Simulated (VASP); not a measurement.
# Ni2C (Fd-3m) in VASP: single point with r2SCAN

Aim: the single point of Ni2C with r2SCAN.

All numbers are computed with VASP 6.6.1; they aren't measurements. Logs are shortened: lines on timing, memory, paths and dates and some standing lists are left out, and cuts for length are marked.

### 1 The cell of the first run

Symmetry: Fd-3m, No. 227, cubic system. Conventional cell: a = 6.107 Å, b = 6.107 Å, c = 6.107 Å, α = 90.00°, β = 90.00°, γ = 90.00°. Ni (site symmetry -3m) has 6 Ni at 2.16 Å and 6 C at 2.53 Å within 2.9 Å. Within 3.3 Å of C (site symmetry -43m) lie 12 Ni at 2.53 Å and 4 C at 2.64 Å.

### 2 Single point, r2SCAN

The input, POSCAR:

```
Ni2C
1.0
    0.0000000000      3.0532750000      3.0532750000
    3.0532750000      0.0000000000      3.0532750000
    3.0532750000      3.0532750000      0.0000000000
Ni C
4 2
Direct
    0.6250000000      0.6250000000      0.6250000000
    0.1250000000      0.6250000000      0.6250000000
    0.6250000000      0.6250000000      0.1250000000
    0.6250000000      0.1250000000      0.6250000000
    0.0000000000      0.0000000000      0.0000000000
    0.2500000000      0.2500000000      0.2500000000
```

The input, INCAR.step1:

```
SYSTEM = Ni2C
ALGO     = Normal         ! electronic algorithm
EDIFF    = 1E-5           ! SCF threshold, eV
ENCUT    = 660            ! plane-wave cutoff, eV
GGA      = PE             ! functional
GGA_COMPAT= .False.      
ISMEAR   = -1             ! smearing method
LASPH    = .True.         ! aspherical terms in the spheres
LCHARG   = .False.        ! write CHGCAR
LREAL    = .False.        ! projectors in reciprocal space
LWAVE    = .True.         ! write WAVECAR
NBANDS   = 33             ! bands
NELM     = 120            ! most SCF steps
PREC     = Accurate       ! precision mode
SIGMA    = 0.1            ! smearing width, eV
```

The input, INCAR.step2:

```
SYSTEM = Ni2C
ALGO     = Normal         ! electronic algorithm
EDIFF    = 1E-6           ! SCF threshold, eV
ENCUT    = 660            ! plane-wave cutoff, eV
GGA_COMPAT= .False.      
ISIF     = 2              ! what is computed and relaxed
ISMEAR   = -1             ! smearing method
ISTART   = 1            
LASPH    = .True.         ! aspherical terms in the spheres
LCHARG   = .True.         ! write CHGCAR
LELF     = .True.         ! ELF
LMIXTAU  = .True.       
LREAL    = .False.        ! projectors in reciprocal space
LVHAR    = .True.       
LWAVE    = .False.        ! write WAVECAR
METAGGA  = R2SCAN         ! meta-GGA
NBANDS   = 33             ! bands
NELM     = 120            ! most SCF steps
PREC     = Accurate       ! precision mode
SIGMA    = 0.1            ! smearing width, eV
```

The input, KPOINTS:

```
k-points
0
Gamma
  10 10 10
  0 0 0
```

Potentials or basis: VASP PAW PBE potentials, release 64 (Ni, C).

The run is started by

```bash
$ cat potpaw_PBE.64/Ni/POTCAR potpaw_PBE.64/C/POTCAR > POTCAR
$ cp INCAR.step1 INCAR
$ mpirun -np 1 vasp_std > vasp.out
$ cp INCAR.step2 INCAR
$ mpirun -np 1 vasp_std > vasp.out
```

OUTCAR:

```text
SYSTEM = Ni2C
   EDIFF = 1E-6
   ENCUT = 660
   ISIF = 2
   ISMEAR = -1
   ISTART = 1
   LASPH = .True.
   LREAL = .False.
   METAGGA = R2SCAN
   NELM = 120
   PREC = Accurate

 ion  position               nearest neighbor table
   1  0.625  0.625  0.625-   2 2.16   3 2.16   4 2.16   3 2.16   4 2.16   2 2.16   6 2.53   5 2.53
                             6 2.53   5 2.53   6 2.53   5 2.53
   2  0.125  0.625  0.625-   1 2.16   3 2.16   4 2.16   1 2.16   3 2.16   4 2.16   5 2.53   6 2.53
                             5 2.53   6 2.53   6 2.53   5 2.53
   3  0.625  0.625  0.125-   1 2.16   1 2.16   2 2.16   4 2.16   4 2.16   2 2.16   6 2.53   5 2.53
                             6 2.53   5 2.53   6 2.53   5 2.53
   4  0.625  0.125  0.625-   1 2.16   3 2.16   1 2.16   2 2.16   3 2.16   2 2.16   6 2.53   5 2.53
                             6 2.53   5 2.53   6 2.53   5 2.53
   5  0.000  0.000  0.000-   3 2.53   4 2.53   2 2.53   3 2.53   2 2.53   4 2.53   1 2.53   1 2.53
                             1 2.53   2 2.53   3 2.53   4 2.53
   6  0.250  0.250  0.250-   2 2.53   4 2.53   2 2.53   3 2.53   3 2.53   4 2.53   1 2.53   1 2.53
                             1 2.53   2 2.53   3 2.53   4 2.53

  LATTYP: Found a face centered cubic cell.
 ALAT       =     6.1065500000

  Lattice vectors:

 A1 = (   0.0000000000,   3.0532750000,   3.0532750000)
 A2 = (   3.0532750000,   0.0000000000,   3.0532750000)
 A3 = (   3.0532750000,   3.0532750000,   0.0000000000)

Analysis of symmetry for initial positions (statically):
=====================================================================
 Subroutine PRICEL returns:
 Original cell was already a primitive cell.

 Routine SETGRP: Setting up the symmetry group for a
 face centered cubic supercell.

 Subroutine GETGRP returns: Found 48 space group operations
 (whereof 24 operations were pure point group operations)
 out of a pool of 48 trial point group operations.

The static configuration has the point symmetry T_d .
 The point group associated with its full space group is O_h .

Analysis of symmetry for dynamics (positions and initial velocities):
=====================================================================
 Subroutine PRICEL returns:
 Original cell was already a primitive cell.

 Routine SETGRP: Setting up the symmetry group for a
 face centered cubic supercell.

 Subroutine GETGRP returns: Found 48 space group operations
 (whereof 24 operations were pure point group operations)
 out of a pool of 48 trial point group operations.

The dynamic configuration has the point symmetry T_d .
 The point group associated with its full space group is O_h .

 Subroutine INISYM returns: Found 48 space group operations
 (whereof 24 operations are pure point group operations),
 and found     1 'primitive' translations

----------------------------------------------------------------------------------------

                                     Primitive cell

  volume of cell :      56.9282

  direct lattice vectors                    reciprocal lattice vectors
     0.000000000  3.053275000  3.053275000    -0.163758587  0.163758587  0.163758587
     3.053275000  0.000000000  3.053275000     0.163758587 -0.163758587  0.163758587
     3.053275000  3.053275000  0.000000000     0.163758587  0.163758587 -0.163758587

  length of vectors
     4.317982915  4.317982915  4.317982915     0.283638193  0.283638193  0.283638193

  position of ions in fractional coordinates (direct lattice)
     0.625000000  0.625000000  0.625000000
     0.125000000  0.625000000  0.625000000
     0.625000000  0.625000000  0.125000000
     0.625000000  0.125000000  0.625000000
     0.000000000  0.000000000  0.000000000
     0.250000000  0.250000000  0.250000000

  ion indices of the primitive-cell ions
   primitive index   ion index
                 1           1
                 2           2
                 3           3
                 4           4
                 5           5
                 6           6

----------------------------------------------------------------------------------------

 KPOINTS: k-points

Automatic generation of k-mesh.
 Grid dimensions read from file:
 generate k-points for:   10   10   10

 Generating k-lattice:

  Cartesian coordinates                     Fractional coordinates (reciprocal lattice)
    -0.016375859  0.016375859  0.016375859     0.100000000  0.000000000  0.000000000
     0.016375859 -0.016375859  0.016375859     0.000000000  0.100000000  0.000000000
     0.016375859  0.016375859 -0.016375859     0.000000000  0.000000000  0.100000000

  Length of vectors
     0.028363819  0.028363819  0.028363819

  Shift w.r.t. Gamma in fractional coordinates (k-lattice)
     0.000000000  0.000000000  0.000000000

 Subroutine IBZKPT returns following result:
 ===========================================

 Found     47 irreducible k-points:

 Following reciprocal coordinates:
            Coordinates               Weight
  0.000000  0.000000  0.000000      1.000000
  0.100000  0.000000  0.000000      8.000000
  0.200000  0.000000  0.000000      8.000000
  0.300000  0.000000  0.000000      8.000000
  0.400000  0.000000  0.000000      8.000000
  0.500000  0.000000  0.000000      4.000000
[... 16 lines left out ...]
  0.300000  0.300000  0.000000      6.000000
  0.400000  0.300000  0.000000     24.000000
 [... further k-points ...]
   k-points           NKPTS =     47   k-points in BZ     NKDIM =     47   number of bands    NBANDS=     33
   number of dos      NEDOS =    301   number of ions     NIONS =      6
   total plane-waves  NPLWV =  46656
   dimension x,y,z NGX =    36 NGY =   36 NGZ =   36
   dimension x,y,z NGXF=    72 NGYF=   72 NGZF=   72
   ions per type =               4   2
   NGX,Y,Z   is equivalent  to a cutoff of  13.86, 13.86, 13.86 a.u.
   NGXF,Y,Z  is equivalent  to a cutoff of  27.72, 27.72, 27.72 a.u.
 SYSTEM =  Ni2C
   PREC   = accura    normal or accurate (medium, high low for compatibility)
   ISTART =      1    job   : 0-new  1-cont  2-samecut
   ICHARG =      0    charge: 1-file 2-atom 10-const
   ISPIN  =      1    spin polarized calculation?
   LNONCOLLINEAR =      F non collinear calculations
   LSORBIT =      F    spin-orbit coupling
   LASPH  =      T    aspherical Exc in radial PAW
   ENCUT  =  660.0 eV  48.51 Ry    6.96 a.u.   9.05  9.05  9.05*2*pi/ulx,y,z
   NELM   =    120;   NELMIN=  2; NELMDL=  0     # of ELM steps
   EDIFF  = 0.1E-05   stopping-criterion for ELM
   LREAL  =      F    real-space projection
   EDIFFG = 0.1E-04   stopping-criterion for IOM
   NSW    =      0    number of steps for IOM
   IBRION =     -1    ionic relax: 0-MD 1-quasi-New 2-CG
   NFREE  =      0    steps in history (QN), initial steepest desc. (CG)
   ISIF   =      2    stress and relaxation
   ISYM   =      2    0-nonsym 1-usesym 2-fastsym
   POTIM  = 0.5000    time-step for ionic-motion
   TEBEG  =    0.0;   TEEND  =   0.0 temperature during run
   PSTRESS=    0.0 pullay stress
   NELECT =      48.0000    total number of electrons
   NUPDOWN=      -1.0000    fix difference up-down
   EMIN   =  10.00;   EMAX   =-10.00  energy-range for DOS
   EFERMI =   0.00;   METHOD = LEGACY
   ISMEAR =    -1;   SIGMA  =   0.10  broadening in eV -4-tet -1-fermi 0-gaus
   EFERMI_NEDOS =   21; number of points for ismear=-14 and -15
   IALGO  =     38    algorithm
   IMIX   =      4    mixing-type and parameters
     AMIX     =   0.40;   BMIX     =  1.00
     AMIX_MAG =   1.60;   BMIX_MAG =  1.00
  volume/ion in A,a.u.               =       9.49        64.03
  Fermi-wavevector in a.u.,A,eV,Ry     =   1.546605  2.922659 32.544946  2.391986
  Thomas-Fermi vector in A             =   2.651817
   LORBIT       =      0    0 simple, 1 ext, 2 COOP (PROOUT), +10 PAW based schemes
   METAGGA = R2SCAN    functional components
   LHFCALC =     F    Hartree Fock is set to
   AEXX    =    0.0000 exact exchange contribution
   IVDW    =     0    specifies the selected vdW correction
   LEPSILON=     F    determine dielectric tensor
   LRPA    =     F    only Hartree local field effects (RPA)
 non-spin polarized calculation
  energy-cutoff  :      660.00
  volume of cell :       56.93
 maximum number of plane-waves:      2210
   NGX = 19   NGY = 19   NGZ = 19

 number of electron      48.0000006 magnetization

 Free energy of the ion-electron system (eV)
  ---------------------------------------------------
  ext. energy  EPLUGINS =         0.00000000
  ---------------------------------------------------
  free energy    TOTEN  =       -55.22159352 eV

  energy without entropy =      -55.10303618  energy(sigma->0) =      -55.16231485

 E-fermi :   9.2499     XC(G=0): -14.1455

 val. band max:        9.1808056614   @ k =  -0.4000   0.4000   0.2000
 cond. band min:       9.2855728935   @ k =   0.2000   0.1000   0.0000
 fundamental gap:      0.1047672321
 Fermi energy:         9.2499468869

 k-point     1 :       0.0000    0.0000    0.0000
  band No.  band energies     occupation
      1      -4.8239      2.00000
      2       1.1428      2.00000
      3       1.5411      2.00000
      4       3.5532      2.00000
      5       3.5532      2.00000
      6       3.5532      2.00000
[... 25 lines left out ...]
     32      15.7832      0.00000
     33      18.9761      0.00000

 k-point     2 :       0.1000    0.0000    0.0000
  band No.  band energies     occupation
      1      -4.7260      2.00000
      2       0.8468      2.00000
      3       1.5995      2.00000
      4       3.6069      2.00000
      5       3.6069      2.00000
      6       3.8613      2.00000
[... 25 lines left out ...]
     32      15.9374      0.00000
     33      18.6416      0.00000

 k-point     3 :       0.2000    0.0000    0.0000
  band No.  band energies     occupation
      1      -4.4410      2.00000
      2       0.2234      2.00000
      3       1.7424      2.00000
      4       3.7626      2.00000
      5       3.7626      2.00000
      6       4.0567      2.00000
[... 25 lines left out ...]
     32      16.2790      0.00000
     33      17.8989      0.00000

 k-point     4 :       0.3000    0.0000    0.0000
  band No.  band energies     occupation
      1      -4.0008      2.00000
      2      -0.4808      2.00000
      3       1.8629      2.00000
      4       3.8246      2.00000
      5       4.0015      2.00000
      6       4.0015      2.00000
[... 25 lines left out ...]
     32      16.6468      0.00000
     33      17.1961      0.00000

 k-point     5 :       0.4000    0.0000    0.0000
  band No.  band energies     occupation
      1      -3.4941      2.00000
      2      -1.1449      2.00000
      3       1.8558      2.00000
      4       3.7820      2.00000
      5       4.2795      2.00000
      6       4.2795      2.00000
[... 604 lines left out ...]
 k-point    22 :      -0.2000    0.2000    0.0000
  band No.  band energies     occupation
      1      -3.8555      2.00000
      2      -0.5760      2.00000
      3       1.8789      2.00000
      4       3.6440      2.00000
      5       3.9192      2.00000
      6       4.0445      2.00000
[... 25 lines left out ...]
     32      16.4996      0.00000
     33      17.9918      0.00000

 k-point    23 :       0.3000    0.3000    0.0000
  band No.  band energies     occupation
      1      -3.7287      2.00000
      2      -0.7086      2.00000
      3       2.2430      2.00000
      4       3.8416      2.00000
      5       3.8416      2.00000
      6       4.1841      2.00000
[... 25 lines left out ...]
     32      18.2421      0.00000
     33      18.3530      0.00000

 k-point    24 :       0.4000    0.3000    0.0000
  band No.  band energies     occupation
      1      -3.3339      2.00000
      2      -1.1198      2.00000
      3       2.3777      2.00000
      4       3.5676      2.00000
      5       3.8112      2.00000
      6       4.3075      2.00000
[... 25 lines left out ...]
     32      18.1436      0.00000
     33      18.4245      0.00000

 [... further k-points ...]

------------------------ aborting loop because EDIFF is reached ----------------------------------------

  FORCE on cell =-STRESS in cart. coord.  units (eV):
  Direction    XX          YY          ZZ          XY          YZ          ZX
  --------------------------------------------------------------------------------------
  -------------------------------------------------------------------------------------
  Total        8.0099071      8.0099071      8.0099071      0.0000000      0.0000000      0.0000000
  in kB      225.4292666    225.4292666    225.4292666      0.0000000      0.0000000      0.0000000
  external PRESSURE =     225.4292666 kB  Pullay stress =       0.0000000 kB

 VOLUME and BASIS-vectors are now :
 -----------------------------------------------------------------------------
  energy-cutoff  :      660.00
  volume of cell :       56.93
      direct lattice vectors                 reciprocal lattice vectors
     0.000000000  3.053275000  3.053275000    -0.163758587  0.163758587  0.163758587
     3.053275000  0.000000000  3.053275000     0.163758587 -0.163758587  0.163758587
     3.053275000  3.053275000  0.000000000     0.163758587  0.163758587 -0.163758587

 POSITION                                       TOTAL-FORCE (eV/Angst)
 -----------------------------------------------------------------------------------
      3.81659      3.81659      3.81659         0.000000      0.000000     -0.000000
      3.81659      2.28996      2.28996         0.000000      0.000000     -0.000000
      2.28996      2.28996      3.81659         0.000000      0.000000     -0.000000
      2.28996      3.81659      2.28996         0.000000      0.000000     -0.000000
      0.00000      0.00000      0.00000        -0.000000     -0.000000     -0.000000
      1.52664      1.52664      1.52664         0.000000      0.000000      0.000000
 -----------------------------------------------------------------------------------
    total drift:                                0.000000      0.000000      0.000000

  FREE ENERGIE OF THE ION-ELECTRON SYSTEM (eV)
  ---------------------------------------------------
  free  energy   TOTEN  =       -55.2215935233 eV

  energy  without entropy=      -55.1030361752  energy(sigma->0) =      -55.16231485
```

Run time: 7 min. Hardware: 1 thread of Intel Xeon 8481C, shared host; peak memory 0.28 GiB.

Results:

| Item | Value |
| --- | --- |
| Free energy | -55.2216 eV |
| Pressure | 22.5 GPa |
| Band gap on the k mesh | zero (bands 24 and 25 overlap by 0.68 eV) |

Caveat: the cell stands under pressure; the PAW data sets were made with another functional, which shifts forces and pressure a little.

The gap in the log of VASP goes by the Fermi energy; the results here count the filled bands.